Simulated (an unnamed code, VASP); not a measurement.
# One calculation of Cd3Se, two programs

INCAR

```
ALGO = Normal ; EDIFF = 1E-6
ENCUT = 520 ; GGA = PS
ISIF = 2 ; ISMEAR = -1
LASPH = T ; LCHARG = F
LREAL = F ; LWAVE = F
NBANDS = 29 ; NELM = 80
PREC = Accurate ; SIGMA = 0.05
```

Contents of KPOINTS:

```
k-points
0
Gamma
  9 9 9
```

Contents of POSCAR:

```
Cd3Se
1.0
   -2.0272549161      2.0272549161      6.0462258831
    2.0272549161     -2.0272549161      6.0462258831
    2.0272549161      2.0272549161     -6.0462258831
Cd Se
3 1
Direct
    0.5000000000      0.5000000000      0.0000000000
    0.2500000000      0.7500000000      0.5000000000
    0.7500000000      0.2500000000      0.5000000000
    0.0000000000      0.0000000000      0.0000000000
```

The input input.yaml:

```yaml
crystal:
  lattice:
    - [-2.0272549161, 2.0272549161, 6.0462258831]
    - [2.0272549161, -2.0272549161, 6.0462258831]
    - [2.0272549161, 2.0272549161, -6.0462258831]
  atoms:
    - { symbol: Cd, position: [0.5, 0.5, 0.0] }
    - { symbol: Cd, position: [0.25, 0.75, 0.5] }
    - { symbol: Cd, position: [0.75, 0.25, 0.5] }
    - { symbol: Se, position: [0.0, 0.0, 0.0] }
kpoints:
  mp_grid: { grid: [9, 9, 9] }
scf:
  occupations: { method: fermi_dirac, width: 0.05 }
hamiltonian:
  xc: pbesol
  pseudopotentials: { kind: all_electron, lapw: { basis_error: 0.001 } }
output:
  forces: true
  stress: true
  eigenvalues: true
```

Change from the starting cell: volume scaled by 0.98.

Alike in both runs: task single point; functional PBEsol; k mesh 9 × 9 × 9; occupations fermi-dirac, width 0.05 eV; no spin polarisation.

|  | VASP | unnamed code |
| --- | --- | --- |
| version | VASP 6.6.1 | unnamed code |
| potentials or method | VASP PAW PBE potentials, release 64 (Cd, Se), cutoff 520 eV | all-electron LAPW, scalar-relativistic |

```csv
,VASP,unnamed code,unnamed code less VASP
gap on the k mesh at the Fermi level (eV),none,none,-
pressure (GPa),-2.8,-3.1,-0.26
"traceless stress, the component that is largest in VASP (GPa)",1.18,1.33,+0.156
```

VASP's potentials were made for PBE, not for PBEsol. A gap of «none» marks a metal or a gap that the smearing closes. The unnamed code ran all-electron here, and VASP with PAW potentials.

How long it took:

|  | VASP | unnamed code |
| --- | --- | --- |
| wall time | not given | 43 s |
| run on | 1 core | 2 threads |
| processor | AMD EPYC 9R45 (Zen 5) | Arm Neoverse V2 |
| launch command | `mpirun -np 1 vasp_std > vasp.out` | `dft run input.yaml --threads 2 --pin off --max-ram 8192MiB --backend cpu --events-out ev --progress --plain --runs-dir out` |

Each run was timed once on a shared host, so it is rough. A run may also have computed things that aren't shown. The unnamed code was a development build.
